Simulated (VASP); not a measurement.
# Hf8HO16 (a cell with a defect) in VASP: single point with HSE06

Aim: the single point of Hf8HO16 (a cell with a defect) with HSE06.

Program: VASP 6.6.1. These are calculated values, not measurements. Logs are shortened: lines on timing, memory, paths and dates and some standing lists are left out, and cuts for length are marked.

**1. The cell of the first run**

The cell holds a defect, 25 atoms: a = 7.471 Å, b = 6.784 Å, c = 7.336 Å, α = 63.75°, β = 65.72°, γ = 61.72°.

**2. Single point, HSE06, collinear spin**

POSCAR

```
Hf8HO16
1.0
   -0.8929106200      5.2124939800      5.2775973300
    4.2687115500      0.0000000000      5.2725637200
    5.1616221700      5.2124939800     -0.0050336100
Hf O H
8 16 1
Direct
    0.4447305100      0.2671336900      0.0079099600
    0.9385096800      0.7705326900      0.5148898200
    0.0078057200      0.7821228400      0.9437598000
    0.5150332800      0.2799508700      0.4413865200
    0.0540760100      0.2363017600      0.4865700700
    0.5478714700      0.7358802700      0.9913926000
    0.4912691700      0.7230352600      0.5511370100
    0.9870608500      0.2253497500      0.0515953100
    0.1320584500      0.8456081400      0.6044362100
    0.6383706700      0.3372777200      0.1040172700
    0.1066254800      0.4209508000      0.1337669500
    0.6060968200      0.9210722600      0.6321682200
    0.3685635600      0.6581269200      0.8820021100
    0.8646752200      0.1600924800      0.3914726100
    0.3904008900      0.0875859100      0.3651481900
    0.8907132400      0.5858842600      0.8643188000
    0.2995947700      0.0347836800      0.0440737400
    0.8023491500      0.5304630000      0.5470779800
    0.0482446500      0.1210375300      0.8007398500
    0.5637707900      0.6161192500      0.2996919700
    0.1947295900      0.4708163500      0.4633052100
    0.6965056300      0.9729376600      0.9530451700
    0.4534351600      0.3800135500      0.6936167500
    0.9517916100      0.8796490100      0.1982032300
    0.2943141800      0.6283170800      0.2203909700
```

INCAR.step1

```
SYSTEM = Hf8HO16
PREC = Accurate
ENCUT = 520
EDIFF = 1E-5
ISMEAR = -1
SIGMA = 0.01
LREAL = .False.
LASPH = .True.
NELM = 200
ALGO = Normal
ISIF = 2
LWAVE = .True.
LCHARG = .False.
ISPIN = 2
MAGMOM = 0 0 0 0 0 0.04 0 0 0 0.02 0 0 0.05 0 0 0 0.02 0 0.01 0.05 0.16 0 0 0.01 0.43
LORBIT = 11
NUPDOWN = 1.0
LMAXMIX = 4
NBANDS = 110
GGA = PE
GGA_COMPAT = .False.
```

INCAR.step2

```
SYSTEM = Hf8HO16
PREC = Accurate
ENCUT = 520
EDIFF = 1E-6
ISMEAR = -1
SIGMA = 0.01
LREAL = .False.
LASPH = .True.
NELM = 200
ALGO = Normal
ISIF = 2
LWAVE = .False.
LCHARG = .False.
ISPIN = 2
MAGMOM = 0 0 0 0 0 0.04 0 0 0 0.02 0 0 0.05 0 0 0 0.02 0 0.01 0.05 0.16 0 0 0.01 0.43
LORBIT = 11
NUPDOWN = 1.0
LMAXMIX = 4
GGA = PE
LHFCALC = .True.
HFSCREEN = 0.2079
PRECFOCK = Fast
NBANDS = 110
ISTART = 1
GGA_COMPAT = .False.
```

KPOINTS

```
Automatic mesh
0
Gamma
  1 1 1
  0.25 0.25 0.25
```

Potentials or basis: VASP PAW PBE potentials, release 64 (Hf_pv, O, H).

Run with:

```console
$ cat potpaw_PBE.64/Hf_pv/POTCAR potpaw_PBE.64/O/POTCAR potpaw_PBE.64/H/POTCAR > POTCAR
$ cp INCAR.step1 INCAR
$ mpirun -np 1 vasp_std > vasp.out
$ cp INCAR.step2 INCAR
$ mpirun -np 1 vasp_std > vasp.out
```

OUTCAR:

```text
SYSTEM = Hf8HO16
   PREC = Accurate
   ENCUT = 520
   EDIFF = 1E-6
   ISMEAR = -1
   LREAL = .False.
   LASPH = .True.
   NELM = 200
   ISIF = 2
   ISPIN = 2
   LORBIT = 11
   NUPDOWN = 1.0
   GGA = PE
   LHFCALC = .True.
   HFSCREEN = 0.2079
   PRECFOCK = Fast
   ISTART = 1

 ion  position               nearest neighbor table
   1  0.445  0.267  0.008-  22 2.05  23 2.07  10 2.15  17 2.18  11 2.18  13 2.25  15 2.30   6 3.36
                             7 3.44   8 3.44   4 3.47   3 3.48   5 3.52   6 3.55
   2  0.939  0.771  0.515-  24 2.08  21 2.08   9 2.13  12 2.14  18 2.19  14 2.24  16 2.26   5 3.39
                             7 3.40   4 3.41   3 3.43   8 3.46   6 3.51   5 3.55
   3  0.008  0.782  0.944-  22 2.05  24 2.07  11 2.15  19 2.18   9 2.18  16 2.26  13 2.32   8 3.35
                             2 3.43   5 3.43   6 3.46   1 3.48   7 3.55   8 3.57
   4  0.515  0.280  0.441-  23 2.05  21 2.09  12 2.13  10 2.18  20 2.19  14 2.25  15 2.26   7 3.35
                             6 3.40   2 3.41   5 3.46   1 3.47   8 3.49   7 3.58
   5  0.054  0.236  0.487-  18 2.06  19 2.07  14 2.14  15 2.16  21 2.20   9 2.24  11 2.28   2 3.39
                             3 3.43   8 3.46   4 3.46   7 3.47   1 3.52   2 3.55
   6  0.548  0.736  0.991-  17 2.06  20 2.07  25 2.13  13 2.16  16 2.21  22 2.22  10 2.28  12 2.31
                             1 3.36   4 3.40   3 3.46   7 3.47   8 3.47   2 3.51   1 3.55
   7  0.491  0.723  0.551-  18 2.05  20 2.05  13 2.13  15 2.15  23 2.19  12 2.26   9 2.31   4 3.35
                             2 3.40   1 3.44   6 3.47   5 3.47   3 3.55   4 3.58
   8  0.987  0.225  0.052-  17 2.06  19 2.06  16 2.14  14 2.19  24 2.20  10 2.25  11 2.28   3 3.35
                             1 3.44   2 3.46   5 3.46   6 3.47   4 3.49   3 3.57
   9  0.132  0.846  0.604-   2 2.13   3 2.18   5 2.24   7 2.31
  10  0.638  0.337  0.104-   1 2.15   4 2.18   8 2.25   6 2.28
  11  0.107  0.421  0.134-   3 2.15   1 2.18   5 2.28   8 2.28
  12  0.606  0.921  0.632-   4 2.13   2 2.14   7 2.26   6 2.31
  13  0.369  0.658  0.882-   7 2.13   6 2.16   1 2.25   3 2.32
  14  0.865  0.160  0.391-   5 2.14   8 2.19   2 2.24   4 2.25
  15  0.390  0.088  0.365-   7 2.15   5 2.16   4 2.26   1 2.30
  16  0.891  0.586  0.864-   8 2.14   6 2.21   3 2.26   2 2.26
  17  0.300  0.035  0.044-   8 2.06   6 2.06   1 2.18
  18  0.802  0.530  0.547-   7 2.05   5 2.06   2 2.19
  19  0.048  0.121  0.801-   8 2.06   5 2.07   3 2.18
  20  0.564  0.616  0.300-   7 2.05   6 2.07   4 2.19
  21  0.195  0.471  0.463-   2 2.08   4 2.09   5 2.20
  22  0.697  0.973  0.953-   3 2.05   1 2.05   6 2.22
  23  0.453  0.380  0.694-   4 2.05   1 2.07   7 2.19
  24  0.952  0.880  0.198-   3 2.07   2 2.08   8 2.20
  25  0.294  0.628  0.220-   6 2.13

  LATTYP: Found a base centered monoclinic cell.
 ALAT       =    10.3232492488
 B/A-ratio  =     1.0098552993
 C/A-ratio  =     0.6571515129
 COS(beta)  =    -0.6284796796

  Lattice vectors:

 A1 = (  -5.1616221700,   5.2124939800,   0.0050336100)
 A2 = (  -5.1616221700,  -5.2124939800,   0.0050336100)
 A3 = (   4.2687115500,   0.0000000000,   5.2725637200)

Analysis of symmetry for initial positions (statically):
=====================================================================
 Subroutine PRICEL returns:
 Original cell was already a primitive cell.

 Routine SETGRP: Setting up the symmetry group for a
 base centered monoclinic supercell.

 Subroutine GETGRP returns: Found  1 space group operations
 (whereof  1 operations were pure point group operations)
 out of a pool of  4 trial point group operations.

The static configuration has the point symmetry C_1 .

Analysis of symmetry for dynamics (positions and initial velocities):
=====================================================================
 Subroutine PRICEL returns:
 Original cell was already a primitive cell.

 Routine SETGRP: Setting up the symmetry group for a
 base centered monoclinic supercell.

 Subroutine GETGRP returns: Found  1 space group operations
 (whereof  1 operations were pure point group operations)
 out of a pool of  4 trial point group operations.

The dynamic configuration has the point symmetry C_1 .

Analysis of structural, dynamic, and magnetic symmetry:
=====================================================================
 Subroutine PRICEL returns:
 Original cell was already a primitive cell.

 Routine SETGRP: Setting up the symmetry group for a
 base centered monoclinic supercell.

 Subroutine GETGRP returns: Found  1 space group operations
 (whereof  1 operations were pure point group operations)
 out of a pool of  4 trial point group operations.

The overall configuration has the point symmetry C_1 .

 Subroutine INISYM returns: Found  1 space group operations
[... 109 lines left out ...]
   NGXF,Y,Z  is equivalent  to a cutoff of  24.92, 24.51, 25.38 a.u.
 SYSTEM =  Hf8HO16
   PREC   = accura    normal or accurate (medium, high low for compatibility)
   ISTART =      1    job   : 0-new  1-cont  2-samecut
   ICHARG =      0    charge: 1-file 2-atom 10-const
   ISPIN  =      2    spin polarized calculation?
   LNONCOLLINEAR =      F non collinear calculations
   LSORBIT =      F    spin-orbit coupling
   LASPH  =      T    aspherical Exc in radial PAW
   ENCUT  =  520.0 eV  38.22 Ry    6.18 a.u.  13.89 12.61 13.64*2*pi/ulx,y,z
   NELM   =    200;   NELMIN=  2; NELMDL=  0     # of ELM steps
   EDIFF  = 0.1E-05   stopping-criterion for ELM
   LREAL  =      F    real-space projection
   EDIFFG = 0.1E-04   stopping-criterion for IOM
   NSW    =      0    number of steps for IOM
   IBRION =     -1    ionic relax: 0-MD 1-quasi-New 2-CG
   NFREE  =      0    steps in history (QN), initial steepest desc. (CG)
   ISIF   =      2    stress and relaxation
   ISYM   =      3    0-nonsym 1-usesym 2-fastsym
   POTIM  = 0.5000    time-step for ionic-motion
   TEBEG  =    0.0;   TEEND  =   0.0 temperature during run
   PSTRESS=    0.0 pullay stress
   NELECT =     177.0000    total number of electrons
   NUPDOWN=       1.0000    fix difference up-down
   EMIN   =  10.00;   EMAX   =-10.00  energy-range for DOS
   EFERMI =   0.00;   METHOD = LEGACY
   ISMEAR =    -1;   SIGMA  =   0.01  broadening in eV -4-tet -1-fermi 0-gaus
   EFERMI_NEDOS =   21; number of points for ismear=-14 and -15
   IALGO  =     38    algorithm
   IMIX   =      1    mixing-type and parameters
     AMIX     =   0.40;   BMIX     =  1.00
     AMIX_MAG =   1.60;   BMIX_MAG =  1.00
  volume/ion in A,a.u.               =      11.36        76.64
  Fermi-wavevector in a.u.,A,eV,Ry     =   1.398483  2.642749 26.609651  1.955754
  Thomas-Fermi vector in A             =   2.521636
   LORBIT       =     11    0 simple, 1 ext, 2 COOP (PROOUT), +10 PAW based schemes
   GGA     = PE    functional components
   LHFCALC =     T    Hartree Fock is set to
   PRECFOCK=fast      Normal, Fast or Accurate (Low or Medium for compatibility)
   ENCUT4O =  -1.0   cutoff for four orbital integrals eV
   NKREDX  =     1    reduce k-point grid by
   NKREDY  =     1    reduce k-point grid by
   NKREDZ  =     1    reduce k-point grid by
   AEXX    =    0.2500 exact exchange contribution
   HFSCREEN=    0.2079 screening length (either q_TF or 0.3 A-1)
   HFSCREENC=   0.2079 screening length for correlation (either q_TF or 0.3 A-1)
   ENCUTFOCK=  -1.0 apply spherical cutoff to Coloumb kernel
   IVDW    =     0    specifies the selected vdW correction
   LEPSILON=     F    determine dielectric tensor
   LRPA    =     F    only Hartree local field effects (RPA)
 spin polarized calculation
  energy-cutoff  :      520.00
  volume of cell :      283.94
 maximum number of plane-waves:      7636
 NGX is ok and might be reduce to    56
  NGX = 30; NGY = 28; NGZ = 30

 number of electron     176.9999987 magnetization       1.0000000

 Free energy of the ion-electron system (eV)
  ---------------------------------------------------
  ext. energy  EPLUGINS =         0.00000000
  ---------------------------------------------------
  free energy    TOTEN  =      -293.24603278 eV

  energy without entropy =     -293.24603278  energy(sigma->0) =     -293.24603278

 E-fermi :   1.9878     XC(G=0):  -9.3345

 val. band max:        3.2766826535   @ k =   0.2500   0.2500   0.2500
 cond. band min:       6.2463658592   @ k =  -0.0000  -0.2500  -0.0000
 fundamental gap:      2.9696832057
 Fermi energy:         3.6010817508

 spin component 1

 k-point     1 :       0.2500    0.2500    0.2500
  band No.  band energies     occupation
      1     -29.3220      1.00000
      2     -29.2695      1.00000
      3     -29.2578      1.00000
      4     -29.2475      1.00000
      5     -29.2329      1.00000
      6     -29.2242      1.00000
[... 195 lines left out ...]
     99       9.2203      0.00000
    100       9.3105      0.00000
 Fermi energy:         1.9878429164

 spin component 2

 k-point     1 :       0.2500    0.2500    0.2500
  band No.  band energies     occupation
      1     -29.3177      1.00000
      2     -29.2675      1.00000
      3     -29.2543      1.00000
      4     -29.2441      1.00000
      5     -29.2273      1.00000
      6     -29.2156      1.00000
[... 195 lines left out ...]
     99       9.2640      0.00000
    100       9.3828      0.00000
 [bands above 100 left out]

------------------------ aborting loop because EDIFF is reached ----------------------------------------

  FORCE on cell =-STRESS in cart. coord.  units (eV):
  Direction    XX          YY          ZZ          XY          YZ          ZX
  --------------------------------------------------------------------------------------
  -------------------------------------------------------------------------------------
  Total      -18.0254113    -13.1569631    -22.5146967     -3.7914054     -2.8249060      0.3949786
  in kB     -101.7113465    -74.2403268   -127.0428768    -21.3936282    -15.9399964      2.2287319
  external PRESSURE =    -100.9981834 kB  Pullay stress =       0.0000000 kB

 VOLUME and BASIS-vectors are now :
 -----------------------------------------------------------------------------
  energy-cutoff  :      520.00
  volume of cell :      283.94
      direct lattice vectors                 reciprocal lattice vectors
    -0.892910620  5.212493980  5.277597330    -0.096792351  0.095923372  0.078363895
     4.268711550  0.000000000  5.272563720     0.096977163 -0.095923372  0.111147536
     5.161622170  5.212493980 -0.005033610     0.096792351  0.095923372 -0.078363895

 POSITION                                       TOTAL-FORCE (eV/Angst)
 -----------------------------------------------------------------------------------
      0.78404      2.35939      3.75555        -0.256905     -0.139200     -0.083041
      5.10884      7.57584      9.01317        -0.182382     -0.123182     -0.129094
      8.20302      4.96003      4.16024         0.187311     -0.001995      0.231098
      3.01342      4.98533      4.19198         0.182315      0.100090      0.209346
      3.47191      2.81811      1.52886         0.202065      0.123106      0.047424
      7.76925      8.02340      6.76643         0.204102      0.164057      0.118982
[... 17 lines left out ...]
      3.92815      5.99434      9.66018        -0.025686      0.143420      0.115578
      3.55688      2.68290      4.86500         0.018320      0.031434     -0.072325
 -----------------------------------------------------------------------------------
    total drift:                               -0.000183     -0.000906      0.000274

  FREE ENERGIE OF THE ION-ELECTRON SYSTEM (eV)
  ---------------------------------------------------
  free  energy   TOTEN  =      -293.2460327835 eV

  energy  without entropy=     -293.2460327835  energy(sigma->0) =     -293.24603278

 total charge

# of ion       s       p       d       tot
------------------------------------------
    1        0.312   6.611   1.353   8.276
    2        0.314   6.622   1.359   8.295
    3        0.312   6.607   1.351   8.270
    4        0.313   6.614   1.352   8.278
    5        0.312   6.610   1.348   8.269
    6        0.308   6.599   1.372   8.279
[... 17 lines left out ...]
   24        1.565   3.555   0.000   5.120
   25        0.433   0.013   0.000   0.446
--------------------------------------------------
tot         27.941 109.868  10.854 148.662

 magnetization (x)

# of ion       s       p       d       tot
------------------------------------------
    1        0.000   0.000  -0.000  -0.000
    2       -0.000  -0.001   0.003   0.002
    3       -0.000  -0.000  -0.000  -0.000
    4       -0.001  -0.003  -0.010  -0.015
    5       -0.000   0.001   0.003   0.003
    6        0.006   0.021   0.078   0.104
[... 17 lines left out ...]
   24        0.001   0.005   0.000   0.006
   25        0.267   0.004   0.000   0.271
--------------------------------------------------
tot          0.297   0.287   0.089   0.672
```

It took 2.2 h on 1 thread of AMD EPYC 7R13, shared host; peak memory 0.74 GiB.

What came out:

```yaml
Free_energy: -293.2460 eV
Pressure: -10.1 GPa
Largest_force: 0.339 eV/Å
Net_moment: 1.00 μB per cell
Site_moments: Hf -0.00, +0.00, -0.01, +0.10, +0.02, +0.01 (each value once); O +0.00, +0.02, -0.00, +0.04, +0.01, +0.15 (each value once); H +0.27 μB
Valence_electrons_inside_the_program's_atomic_spheres: Hf 8.28, 8.29, 8.27, 8.30 (each value once); O 5.12, 5.13, 5.11 (each value once); H 0.45
```

Forces in eV/Å, atoms in the order of the input:
```
Hf  -0.257 -0.139 -0.083
Hf  -0.182 -0.123 -0.129
Hf   0.187 -0.002  0.231
Hf   0.182  0.100  0.209
Hf   0.202  0.123  0.047
Hf   0.204  0.164  0.119
Hf  -0.211  0.059 -0.238
Hf  -0.170 -0.011 -0.270
O    0.192 -0.073 -0.066
O    0.215 -0.033 -0.024
O   -0.194 -0.002 -0.002
O   -0.227 -0.010  0.026
O   -0.159  0.036  0.074
O   -0.192  0.040  0.047
O    0.184 -0.010  0.011
O    0.179  0.019  0.010
O    0.037  0.045  0.205
O    0.037  0.021  0.213
O    0.044 -0.142 -0.139
O    0.116 -0.270 -0.169
O   -0.092 -0.106 -0.042
O   -0.043 -0.022 -0.176
O   -0.045  0.163  0.102
O   -0.026  0.143  0.116
H    0.018  0.031 -0.072
```

Caveat: the k points lie up to 0.55 Å⁻¹ apart; the PAW data sets were made with another functional, which shifts forces and pressure a little; spin-orbit coupling is left out, which moves the levels of the heavy elements; the total moment is fixed, so each spin has its own Fermi level and the state may be an excited one.
